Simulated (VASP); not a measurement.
# NiO2 (P-3m1) in VASP: a series of runs

Runs on NiO2. Level: PBEsol. Tasks: single point.

All numbers are computed with VASP 6.6.1; they aren't measurements. Logs are shortened: lines on timing, memory, paths and dates and some standing lists are left out, and cuts for length are marked.

### Step 1. The cell of the first run

Symmetry: P-3m1, No. 164, trigonal system. Conventional cell: a = 2.766 Å, b = 2.766 Å, c = 5.039 Å, α = 90.00°, β = 90.00°, γ = 120.00°. Ni (site symmetry -3m) has 6 O at 1.74 Å within 2.3 Å. Within 2.3 Å of O (site symmetry 3m) lie 3 Ni at 1.74 Å and 3 O at 2.11 Å.

### Step 2. Single point, PBEsol

Contents of INCAR:

```
SYSTEM = NiO2
ALGO = Normal
EDIFF = 1E-6
ENCUT = 700
GGA = PS
GGA_COMPAT = .FALSE.
ISIF = 2
ISMEAR = 0
LASPH = .TRUE.
LCHARG = .FALSE.
LREAL = .FALSE.
LWAVE = .FALSE.
NBANDS = 22
NELM = 120
PREC = Accurate
SIGMA = 0.05
```

Contents of KPOINTS:

```
k-points
0
G
  12 12 6
  0 0 0
```

Contents of POSCAR:

```
NiO2
1.0
    2.7656549825      0.0000000000      0.0000000000
   -1.3828274913      2.3951274729      0.0000000000
    0.0000000000      0.0000000000      5.0387468126
Ni O
1 2
Direct
    0.0000000000      0.0000000000      0.5000000000
    0.6666666667      0.3333333333      0.6373845568
    0.3333333333      0.6666666667      0.3626154432
```

Potentials or basis: VASP PAW PBE potentials, release 64 (Ni_sv_GW, O).

The run is started by

```console
$ cat potpaw_PBE.64/Ni_sv_GW/POTCAR potpaw_PBE.64/O/POTCAR > POTCAR
$ mpirun -np 1 vasp_std > vasp.out
```

OUTCAR:

```text
SYSTEM = NiO2
   EDIFF = 1E-6
   ENCUT = 700
   GGA = PS
   ISIF = 2
   ISMEAR = 0
   LASPH = .TRUE.
   LREAL = .FALSE.
   NELM = 120
   PREC = Accurate

 ion  position               nearest neighbor table
   1  0.000  0.000  0.500-   2 1.74   3 1.74   3 1.74   2 1.74   2 1.74   3 1.74
   2  0.667  0.333  0.637-   1 1.74   1 1.74   1 1.74
   3  0.333  0.667  0.363-   1 1.74   1 1.74   1 1.74

  LATTYP: Found a hexagonal cell.
 ALAT       =     2.7656549825
 C/A-ratio  =     1.8219000000

  Lattice vectors:

 A1 = (   2.7656549825,   0.0000000000,   0.0000000000)
 A2 = (  -1.3828274913,   2.3951274729,   0.0000000000)
 A3 = (   0.0000000000,   0.0000000000,   5.0387468126)

Analysis of symmetry for initial positions (statically):
=====================================================================
 Subroutine PRICEL returns:
 Original cell was already a primitive cell.

 Routine SETGRP: Setting up the symmetry group for a
 hexagonal supercell.

 Subroutine GETGRP returns: Found 12 space group operations
 (whereof 12 operations were pure point group operations)
 out of a pool of 24 trial point group operations.

The static configuration has the point symmetry D_3d.

Analysis of symmetry for dynamics (positions and initial velocities):
=====================================================================
 Subroutine PRICEL returns:
 Original cell was already a primitive cell.

 Routine SETGRP: Setting up the symmetry group for a
 hexagonal supercell.

 Subroutine GETGRP returns: Found 12 space group operations
 (whereof 12 operations were pure point group operations)
 out of a pool of 24 trial point group operations.

The dynamic configuration has the point symmetry D_3d.

 Subroutine INISYM returns: Found 12 space group operations
 (whereof 12 operations are pure point group operations),
 and found     1 'primitive' translations

----------------------------------------------------------------------------------------

                                     Primitive cell

  volume of cell :      33.3771

  direct lattice vectors                    reciprocal lattice vectors
     2.765654983  0.000000000  0.000000000     0.361578001  0.208757156  0.000000000
    -1.382827491  2.395127473  0.000000000     0.000000000  0.417514312  0.000000000
     0.000000000  0.000000000  5.038746813     0.000000000  0.000000000  0.198462046

  length of vectors
     2.765654983  2.765654982  5.038746813     0.417514312  0.417514312  0.198462046

  position of ions in fractional coordinates (direct lattice)
     0.000000000  0.000000000  0.500000000
     0.666666667  0.333333333  0.637384557
     0.333333333  0.666666667  0.362615443

  ion indices of the primitive-cell ions
   primitive index   ion index
                 1           1
                 2           2
                 3           3

----------------------------------------------------------------------------------------

 KPOINTS: k-points

Automatic generation of k-mesh.
 Grid dimensions read from file:
 generate k-points for:   12   12    6

 Generating k-lattice:

  Cartesian coordinates                     Fractional coordinates (reciprocal lattice)
     0.030131500  0.017396430  0.000000000     0.083333333  0.000000000  0.000000000
     0.000000000  0.034792859  0.000000000     0.000000000  0.083333333  0.000000000
     0.000000000  0.000000000  0.033077008     0.000000000  0.000000000  0.166666667

  Length of vectors
     0.034792859  0.034792859  0.033077008

  Shift w.r.t. Gamma in fractional coordinates (k-lattice)
     0.000000000  0.000000000  0.000000000

 Subroutine IBZKPT returns following result:
 ===========================================

 Found    100 irreducible k-points:

 Following reciprocal coordinates:
            Coordinates               Weight
  0.000000  0.000000  0.000000      1.000000
  0.083333 -0.000000  0.000000      6.000000
  0.166667 -0.000000  0.000000      6.000000
  0.250000 -0.000000  0.000000      6.000000
  0.333333 -0.000000  0.000000      6.000000
  0.416667 -0.000000  0.000000      6.000000
[... 16 lines left out ...]
  0.166667 -0.000000  0.166667      6.000000
  0.000000  0.166667  0.166667      6.000000
 [... further k-points ...]
   k-points           NKPTS =    100   k-points in BZ     NKDIM =    100   number of bands    NBANDS=     22
   number of dos      NEDOS =    301   number of ions     NIONS =      3
   total plane-waves  NPLWV =  27648
   dimension x,y,z NGX =    24 NGY =   24 NGZ =   48
   dimension x,y,z NGXF=    48 NGYF=   48 NGZF=   96
   ions per type =               1   2
   NGX,Y,Z   is equivalent  to a cutoff of  14.43, 14.43, 15.84 a.u.
   NGXF,Y,Z  is equivalent  to a cutoff of  28.85, 28.85, 31.67 a.u.
 SYSTEM =  NiO2
   PREC   = accura    normal or accurate (medium, high low for compatibility)
   ISTART =      0    job   : 0-new  1-cont  2-samecut
   ICHARG =      2    charge: 1-file 2-atom 10-const
   ISPIN  =      1    spin polarized calculation?
   LNONCOLLINEAR =      F non collinear calculations
   LSORBIT =      F    spin-orbit coupling
   LASPH  =      T    aspherical Exc in radial PAW
   ENCUT  =  700.0 eV  51.45 Ry    7.17 a.u.   5.97  5.97 10.87*2*pi/ulx,y,z
   NELM   =    120;   NELMIN=  2; NELMDL= -5     # of ELM steps
   EDIFF  = 0.1E-05   stopping-criterion for ELM
   LREAL  =      F    real-space projection
   EDIFFG = 0.1E-04   stopping-criterion for IOM
   NSW    =      0    number of steps for IOM
   IBRION =     -1    ionic relax: 0-MD 1-quasi-New 2-CG
   NFREE  =      0    steps in history (QN), initial steepest desc. (CG)
   ISIF   =      2    stress and relaxation
   ISYM   =      2    0-nonsym 1-usesym 2-fastsym
   POTIM  = 0.5000    time-step for ionic-motion
   TEBEG  =    0.0;   TEEND  =   0.0 temperature during run
   PSTRESS=    0.0 pullay stress
   NELECT =      30.0000    total number of electrons
   NUPDOWN=      -1.0000    fix difference up-down
   EMIN   =  10.00;   EMAX   =-10.00  energy-range for DOS
   EFERMI =   0.00;   METHOD = LEGACY
   ISMEAR =     0;   SIGMA  =   0.05  broadening in eV -4-tet -1-fermi 0-gaus
   EFERMI_NEDOS =   21; number of points for ismear=-14 and -15
   IALGO  =     38    algorithm
   IMIX   =      4    mixing-type and parameters
     AMIX     =   0.40;   BMIX     =  1.00
     AMIX_MAG =   1.60;   BMIX_MAG =  1.00
  volume/ion in A,a.u.               =      11.13        75.08
  Fermi-wavevector in a.u.,A,eV,Ry     =   1.579909  2.985596 33.961690  2.496114
  Thomas-Fermi vector in A             =   2.680217
   LORBIT       =      0    0 simple, 1 ext, 2 COOP (PROOUT), +10 PAW based schemes
   GGA     = PS    functional components
   LHFCALC =     F    Hartree Fock is set to
   AEXX    =    0.0000 exact exchange contribution
   IVDW    =     0    specifies the selected vdW correction
   LEPSILON=     F    determine dielectric tensor
   LRPA    =     F    only Hartree local field effects (RPA)
 non-spin polarized calculation
 Gauss-broadening in eV      SIGMA  =   0.05
  energy-cutoff  :      700.00
  volume of cell :       33.38
 maximum number of plane-waves:      1428
   NGX = 11   NGY = 11   NGZ = 21

 number of electron      30.0000014 magnetization

 Free energy of the ion-electron system (eV)
  ---------------------------------------------------
  ext. energy  EPLUGINS =         0.00000000
  ---------------------------------------------------
  free energy    TOTEN  =       -18.36304304 eV

  energy without entropy =      -18.36304304  energy(sigma->0) =      -18.36304304

 E-fermi :   2.7283     XC(G=0): -10.1831

 val. band max:        2.2938419803   @ k =   0.0000   0.0000   0.5000
 cond. band min:       3.2059835469   @ k =   0.3333  -0.0000   0.3333
 fundamental gap:      0.9121415666
 Fermi energy:         2.7283109621

 k-point     1 :       0.0000    0.0000    0.0000
  band No.  band energies     occupation
      1    -102.4844      2.00000
      2     -63.2654      2.00000
      3     -63.2654      2.00000
      4     -62.4602      2.00000
      5     -20.0177      2.00000
      6     -15.1033      2.00000
[... 14 lines left out ...]
     21      20.5184      0.00000
     22      21.5439      0.00000

 k-point     2 :       0.0833   -0.0000    0.0000
  band No.  band energies     occupation
      1    -102.4840      2.00000
      2     -63.2705      2.00000
      3     -63.2666      2.00000
      4     -62.4595      2.00000
      5     -19.8985      2.00000
      6     -15.1833      2.00000
[... 14 lines left out ...]
     21      20.6507      0.00000
     22      20.9672      0.00000

 k-point     3 :       0.1667   -0.0000    0.0000
  band No.  band energies     occupation
      1    -102.4829      2.00000
      2     -63.2845      2.00000
      3     -63.2699      2.00000
      4     -62.4578      2.00000
      5     -19.5546      2.00000
      6     -15.4060      2.00000
[... 14 lines left out ...]
     21      19.8405      0.00000
     22      20.9104      0.00000

 k-point     4 :       0.2500   -0.0000    0.0000
  band No.  band energies     occupation
      1    -102.4813      2.00000
      2     -63.3034      2.00000
      3     -63.2745      2.00000
      4     -62.4554      2.00000
      5     -19.0281      2.00000
      6     -15.7300      2.00000
[... 14 lines left out ...]
     21      18.9140      0.00000
     22      20.4778      0.00000

 k-point     5 :       0.3333   -0.0000    0.0000
  band No.  band energies     occupation
      1    -102.4795      2.00000
      2     -63.3222      2.00000
      3     -63.2789      2.00000
      4     -62.4529      2.00000
      5     -18.3905      2.00000
      6     -16.1145      2.00000
[... 14 lines left out ...]
     21      17.9483      0.00000
     22      20.2875      0.00000

 k-point     6 :       0.4167   -0.0000    0.0000
  band No.  band energies     occupation
      1    -102.4782      2.00000
      2     -63.3360      2.00000
      3     -63.2822      2.00000
      4     -62.4511      2.00000
      5     -17.7405      2.00000
      6     -16.5401      2.00000
[... 14 lines left out ...]
     21      16.9329      0.00000
     22      20.8722      0.00000

 k-point     7 :       0.5000   -0.0000    0.0000
  band No.  band energies     occupation
      1    -102.4779      2.00000
      2     -63.3411      2.00000
      3     -63.2835      2.00000
      4     -62.4505      2.00000
      5     -17.3007      2.00000
      6     -16.8879      2.00000
[... 324 lines left out ...]
      6     -15.1109      2.00000
[... 14 lines left out ...]
     21      21.3066      0.00000
     22      21.5434      0.00000

 k-point    21 :       0.0833   -0.0000    0.1667
  band No.  band energies     occupation
      1    -102.4840      2.00000
      2     -63.2705      2.00000
      3     -63.2666      2.00000
      4     -62.4595      2.00000
      5     -19.8964      2.00000
      6     -15.1902      2.00000
[... 14 lines left out ...]
     21      20.8575      0.00000
     22      21.5497      0.00000

 k-point    22 :       0.0000    0.0833    0.1667
  band No.  band energies     occupation
      1    -102.4840      2.00000
      2     -63.2705      2.00000
      3     -63.2666      2.00000
      4     -62.4595      2.00000
      5     -19.8963      2.00000
      6     -15.1903      2.00000
[... 14 lines left out ...]
     21      20.7741      0.00000
     22      21.5500      0.00000

 k-point    23 :       0.1667   -0.0000    0.1667
  band No.  band energies     occupation
      1    -102.4829      2.00000
      2     -63.2844      2.00000
      3     -63.2699      2.00000
      4     -62.4578      2.00000
      5     -19.5526      2.00000
      6     -15.4113      2.00000
[... 14 lines left out ...]
     21      19.8685      0.00000
     22      21.6202      0.00000

 k-point    24 :       0.0000    0.1667    0.1667
  band No.  band energies     occupation
      1    -102.4829      2.00000
      2     -63.2844      2.00000
      3     -63.2699      2.00000
      4     -62.4578      2.00000
      5     -19.5525      2.00000
      6     -15.4117      2.00000
[... 14 lines left out ...]
     21      19.5749      0.00000
     22      21.4858      0.00000

 [... further k-points ...]

------------------------ aborting loop because EDIFF is reached ----------------------------------------

  FORCE on cell =-STRESS in cart. coord.  units (eV):
  Direction    XX          YY          ZZ          XY          YZ          ZX
  --------------------------------------------------------------------------------------
  -------------------------------------------------------------------------------------
  Total       10.8104979     10.8104979      7.9480250     -0.0000000      0.0000000     -0.0000000
  in kB      518.9280050    518.9280050    381.5229217     -0.0000000      0.0000000     -0.0000000
  external PRESSURE =     473.1263105 kB  Pullay stress =       0.0000000 kB

 VOLUME and BASIS-vectors are now :
 -----------------------------------------------------------------------------
  energy-cutoff  :      700.00
  volume of cell :       33.38
      direct lattice vectors                 reciprocal lattice vectors
     2.765654983  0.000000000  0.000000000     0.361578001  0.208757156  0.000000000
    -1.382827491  2.395127473  0.000000000     0.000000000  0.417514312  0.000000000
     0.000000000  0.000000000  5.038746813     0.000000000  0.000000000  0.198462046

 POSITION                                       TOTAL-FORCE (eV/Angst)
 -----------------------------------------------------------------------------------
      0.00000      0.00000      2.51937        -0.000000      0.000000      0.000000
      1.38283      0.79838      3.21162        -0.000000      0.000000      5.895202
     -0.00000      1.59675      1.82713         0.000000     -0.000000     -5.895202
 -----------------------------------------------------------------------------------
    total drift:                                0.000000      0.000000      0.000000

  FREE ENERGIE OF THE ION-ELECTRON SYSTEM (eV)
  ---------------------------------------------------
  free  energy   TOTEN  =       -18.3630430390 eV

  energy  without entropy=      -18.3630430390  energy(sigma->0) =      -18.36304304
```

Wall time 1.9 min (1 thread of Intel Xeon Platinum 8488C (Sapphire Rapids), shared host); peak memory 0.27 GiB.

Results:

| Property | Result |
| --- | --- |
| Free energy | -18.3630 eV |
| Pressure | 47.3 GPa |
| Largest force | 5.895 eV/Å |
| Band gap on the k mesh | 0.91 eV (least direct gap 1.48 eV) |

Forces in eV/Å, atoms in the order of the input:
```
Ni   0.000  0.000  0.000
O    0.000  0.000  5.895
O    0.000  0.000 -5.895
```

Levels at points of the mesh, in eV from the valence-band top:
```
           k point  band 13  band 14  band 15  band 16  band 17  band 18
(0.00, 0.00, 0.00)    -2.06    -2.06    -0.10     2.66     2.66     6.56
(0.50, 0.00, 0.00)    -2.67    -1.98    -1.19     1.32     2.72    11.72
(0.00, 0.00, 0.50)    -2.06    -2.06     0.00     2.67     2.67     7.58
(0.50, 0.00, 0.50)    -2.66    -1.84    -1.22     1.31     2.71    10.80
```

Caveat: the stress differs along the axes, from 38 to 52 GPa; the PAW data sets were made with another functional, which shifts forces and pressure a little; the run has no spin polarisation.

[end of part 1 of 2]
